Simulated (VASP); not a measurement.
Runs of VASP 6.6.1 on Cu2O. The structure is that of space group Pn-3m (No. 224), or close to it. The cells are those of the table. 

```tsv
cell	gap on the mesh (eV)	pressure (GPa)
a = 4.384, b = 4.277, c = 4.277 Å, 6 atoms	(b)	-0.5
a = 4.341, b = 4.341, c = 4.272 Å, 6 atoms	0.43	(c)
a = 4.255, b = 4.255, c = 4.371 Å, 6 atoms	0.46	1.0
a = 4.427, b = 4.266, c = 4.266 Å, 6 atoms	0.42	(a)
```

Alike in all rows: task single point; level PBE; potentials or basis VASP PAW PBE potentials, release 64 (Cu, O); no spin polarisation; k mesh 8 × 8 × 8; cutoff (eV) 600; smearing gaussian 0.02 eV.

Task: Estimate the missing entries.

Result: (a) -1.0; (b) 0.44; (c) -0.9.

Caveats: semilocal functionals underestimate gaps, and a narrow one can read as zero.

A k mesh can miss the band edges.

Timing: 4 timed runs behind this (PBE single point; inputs of 6 atoms) took 6.6 to 7.8 min of wall time each, on one MPI rank of virtual AMD Turin. Launch command: `mpirun -np 1 vasp_std > vasp.out`. The hosts were shared with other jobs, which can slow a run.
